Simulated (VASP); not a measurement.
# CdSe (F-43m) in VASP: single point with r2SCAN

Aim: the single point of CdSe with r2SCAN.

All numbers are computed with VASP 6.6.1; they aren't measurements. Logs are shortened: lines on timing, memory, paths and dates and some standing lists are left out, and cuts for length are marked.

### 1 The cell of the first run

Symmetry: F-43m, No. 216, cubic system. The conventional cell has a = 6.134 Å, b = 6.134 Å, c = 6.134 Å, α = 90.00°, β = 90.00°, γ = 90.00°. Cd (site symmetry -43m) has 4 Se at 2.66 Å within 3.5 Å. Se (site symmetry -43m) has 4 Cd at 2.66 Å within 3.5 Å.

### 2 Single point, r2SCAN

POSCAR

```
CdSe
1.0
    0.0000000000      3.0667854493      3.0667854493
    3.0667854493      0.0000000000      3.0667854493
    3.0667854493      3.0667854493      0.0000000000
Cd Se
1 1
Direct
    0.0000000000      0.0000000000      0.0000000000
    0.2500000000      0.2500000000      0.2500000000
```

INCAR.step1

```
SYSTEM = CdSe
ALGO = Normal
EDIFF = 1E-5
ENCUT = 550
GGA = PE
GGA_COMPAT = .FALSE.
ISMEAR = 0
LASPH = .TRUE.
LCHARG = .FALSE.
LREAL = .FALSE.
LWAVE = .TRUE.
NBANDS = 16
NELM = 120
PREC = Accurate
SIGMA = 0.02
```

INCAR.step2

```
SYSTEM = CdSe
ALGO = Normal
EDIFF = 1E-6
ENCUT = 550
GGA_COMPAT = .FALSE.
ISIF = 2
ISMEAR = 0
ISTART = 1
LASPH = .TRUE.
LCHARG = .FALSE.
LMIXTAU = .TRUE.
LREAL = .FALSE.
LWAVE = .FALSE.
METAGGA = R2SCAN
NBANDS = 16
NELM = 120
PREC = Accurate
SIGMA = 0.02
```

KPOINTS

```
k-points
0
G
  8 8 8
  0 0 0
```

Potentials or basis: VASP PAW PBE potentials, release 64 (Cd, Se).

The run is started by

```bash
$ cat potpaw_PBE.64/Cd/POTCAR potpaw_PBE.64/Se/POTCAR > POTCAR
$ cp INCAR.step1 INCAR
$ mpirun -np 1 vasp_std > vasp.out
$ cp INCAR.step2 INCAR
$ mpirun -np 1 vasp_std > vasp.out
```

OUTCAR:

```text
SYSTEM = CdSe
   EDIFF = 1E-6
   ENCUT = 550
   ISIF = 2
   ISMEAR = 0
   ISTART = 1
   LASPH = .TRUE.
   LREAL = .FALSE.
   METAGGA = R2SCAN
   NELM = 120
   PREC = Accurate

 ion  position               nearest neighbor table
   1  0.000  0.000  0.000-   2 2.66   2 2.66   2 2.66   2 2.66
   2  0.250  0.250  0.250-   1 2.66   1 2.66   1 2.66   1 2.66

  LATTYP: Found a face centered cubic cell.
 ALAT       =     6.1335708986

  Lattice vectors:

 A1 = (   0.0000000000,   3.0667854493,   3.0667854493)
 A2 = (   3.0667854493,   0.0000000000,   3.0667854493)
 A3 = (   3.0667854493,   3.0667854493,   0.0000000000)

Analysis of symmetry for initial positions (statically):
=====================================================================
 Subroutine PRICEL returns:
 Original cell was already a primitive cell.

 Routine SETGRP: Setting up the symmetry group for a
 face centered cubic supercell.

 Subroutine GETGRP returns: Found 24 space group operations
 (whereof 24 operations were pure point group operations)
 out of a pool of 48 trial point group operations.

The static configuration has the point symmetry T_d .

Analysis of symmetry for dynamics (positions and initial velocities):
=====================================================================
 Subroutine PRICEL returns:
 Original cell was already a primitive cell.

 Routine SETGRP: Setting up the symmetry group for a
 face centered cubic supercell.

 Subroutine GETGRP returns: Found 24 space group operations
 (whereof 24 operations were pure point group operations)
 out of a pool of 48 trial point group operations.

The dynamic configuration has the point symmetry T_d .

 Subroutine INISYM returns: Found 24 space group operations
 (whereof 24 operations are pure point group operations),
 and found     1 'primitive' translations

----------------------------------------------------------------------------------------

                                     Primitive cell

  volume of cell :      57.6873

  direct lattice vectors                    reciprocal lattice vectors
     0.000000000  3.066785449  3.066785449    -0.163037163  0.163037163  0.163037163
     3.066785449  0.000000000  3.066785449     0.163037163 -0.163037163  0.163037163
     3.066785449  3.066785449  0.000000000     0.163037163  0.163037163 -0.163037163

  length of vectors
     4.337089575  4.337089575  4.337089575     0.282388650  0.282388650  0.282388650

[... 80 lines left out ...]
   EDIFF  = 0.1E-05   stopping-criterion for ELM
   LREAL  =      F    real-space projection
   EDIFFG = 0.1E-04   stopping-criterion for IOM
   NSW    =      0    number of steps for IOM
   IBRION =     -1    ionic relax: 0-MD 1-quasi-New 2-CG
   NFREE  =      0    steps in history (QN), initial steepest desc. (CG)
   ISIF   =      2    stress and relaxation
   ISYM   =      2    0-nonsym 1-usesym 2-fastsym
   POTIM  = 0.5000    time-step for ionic-motion
   TEBEG  =    0.0;   TEEND  =   0.0 temperature during run
   PSTRESS=    0.0 pullay stress
   NELECT =      18.0000    total number of electrons
   NUPDOWN=      -1.0000    fix difference up-down
   EMIN   =  10.00;   EMAX   =-10.00  energy-range for DOS
   EFERMI =   0.00;   METHOD = LEGACY
   ISMEAR =     0;   SIGMA  =   0.02  broadening in eV -4-tet -1-fermi 0-gaus
   EFERMI_NEDOS =   21; number of points for ismear=-14 and -15
   IALGO  =     38    algorithm
   IMIX   =      4    mixing-type and parameters
     AMIX     =   0.40;   BMIX     =  1.00
     AMIX_MAG =   1.60;   BMIX_MAG =  1.00
  volume/ion in A,a.u.               =      28.84       194.65
  Fermi-wavevector in a.u.,A,eV,Ry     =   1.110382  2.098317 16.775268  1.232947
  Thomas-Fermi vector in A             =   2.246933
   LORBIT       =      0    0 simple, 1 ext, 2 COOP (PROOUT), +10 PAW based schemes
   METAGGA = R2SCAN    functional components
   LHFCALC =     F    Hartree Fock is set to
   AEXX    =    0.0000 exact exchange contribution
   IVDW    =     0    specifies the selected vdW correction
   LEPSILON=     F    determine dielectric tensor
   LRPA    =     F    only Hartree local field effects (RPA)
 non-spin polarized calculation
 Gauss-broadening in eV      SIGMA  =   0.02
  energy-cutoff  :      550.00
  volume of cell :       57.69
 maximum number of plane-waves:      1719
 NGX is ok and might be reduce to    36

 number of electron      17.9999997 magnetization

 Free energy of the ion-electron system (eV)
  ---------------------------------------------------
  ext. energy  EPLUGINS =         0.00000000
  ---------------------------------------------------
  free energy    TOTEN  =       -35.91586350 eV

  energy without entropy =      -35.91586350  energy(sigma->0) =      -35.91586350

 E-fermi :   0.5547     XC(G=0):  -9.3076

 val. band max:        0.4456196236   @ k =   0.0000   0.0000   0.0000
 cond. band min:       1.4751897149   @ k =   0.0000   0.0000   0.0000
 fundamental gap:      1.0295700913
 Fermi energy:         0.5547360665

 k-point     1 :       0.0000    0.0000    0.0000
  band No.  band energies     occupation
      1     -12.4312      2.00000
      2      -7.6399      2.00000
      3      -7.6399      2.00000
      4      -7.6399      2.00000
      5      -7.2662      2.00000
      6      -7.2662      2.00000
[... 433 lines left out ...]
      3      -7.4869      2.00000
      4      -7.2839      2.00000
      5      -7.2504      2.00000
      6      -6.8973      2.00000
[... 8 lines left out ...]
     15      12.6310      0.00000
     16      13.6344      0.00000

 [... further k-points ...]

------------------------ aborting loop because EDIFF is reached ----------------------------------------

  FORCE on cell =-STRESS in cart. coord.  units (eV):
  Direction    XX          YY          ZZ          XY          YZ          ZX
  --------------------------------------------------------------------------------------
  -------------------------------------------------------------------------------------
  Total        0.0784337      0.0784337      0.0784337      0.0000000      0.0000000      0.0000000
  in kB        2.1783784      2.1783784      2.1783784      0.0000000      0.0000000      0.0000000
  external PRESSURE =       2.1783784 kB  Pullay stress =       0.0000000 kB

 VOLUME and BASIS-vectors are now :
 -----------------------------------------------------------------------------
  energy-cutoff  :      550.00
  volume of cell :       57.69
      direct lattice vectors                 reciprocal lattice vectors
     0.000000000  3.066785449  3.066785449    -0.163037163  0.163037163  0.163037163
     3.066785449  0.000000000  3.066785449     0.163037163 -0.163037163  0.163037163
     3.066785449  3.066785449  0.000000000     0.163037163  0.163037163 -0.163037163

 POSITION                                       TOTAL-FORCE (eV/Angst)
 -----------------------------------------------------------------------------------
      0.00000      0.00000      0.00000         0.000000     -0.000000      0.000000
      1.53339      1.53339      1.53339        -0.000000      0.000000     -0.000000
 -----------------------------------------------------------------------------------
    total drift:                                0.000000      0.000000      0.000000

  FREE ENERGIE OF THE ION-ELECTRON SYSTEM (eV)
  ---------------------------------------------------
  free  energy   TOTEN  =       -35.9158634976 eV

  energy  without entropy=      -35.9158634976  energy(sigma->0) =      -35.91586350
```

OSZICAR.step1:

```text
N       E                     dE             d eps       ncg     rms          rms(c)
DAV:   1     0.112239775465E+03    0.11224E+03   -0.90356E+03   928   0.105E+03
DAV:   2    -0.159752710932E+01   -0.11384E+03   -0.10714E+03  1088   0.254E+02
DAV:   3    -0.584858094481E+01   -0.42511E+01   -0.42415E+01  1120   0.513E+01
DAV:   4    -0.586694613903E+01   -0.18365E-01   -0.18364E-01  1144   0.332E+00
DAV:   5    -0.586706389172E+01   -0.11775E-03   -0.11775E-03  1160   0.234E-01    0.590E+00
DAV:   6    -0.550844738266E+01    0.35862E+00   -0.54762E-01  1360   0.870E+00    0.470E+00
DAV:   7    -0.548702885236E+01    0.21419E-01   -0.14121E-01  1080   0.249E+00    0.205E+00
DAV:   8    -0.548794930506E+01   -0.92045E-03   -0.13126E-02  1080   0.138E+00    0.245E-01
DAV:   9    -0.548813982296E+01   -0.19052E-03   -0.13984E-03  1120   0.477E-01    0.463E-02
DAV:  10    -0.548820830015E+01   -0.68477E-04   -0.15625E-04  1184   0.154E-01    0.434E-02
DAV:  11    -0.548825794901E+01   -0.49649E-04   -0.81670E-05  1120   0.572E-02    0.164E-02
DAV:  12    -0.548825770044E+01    0.24857E-06   -0.19576E-06   784   0.171E-02
   1 F= -.54882577E+01 E0= -.54882577E+01  d E =-.108301E-17
```

It took 2.2 min on 1 thread of Intel Xeon (Emerald Rapids), shared host; peak memory 0.23 GiB.

What came out:

- Free energy: -35.9159 eV
- Pressure: 0.2 GPa
- Band gap on the k mesh: 1.03 eV

Caveat: the PAW data sets were made with another functional, which shifts forces and pressure a little.
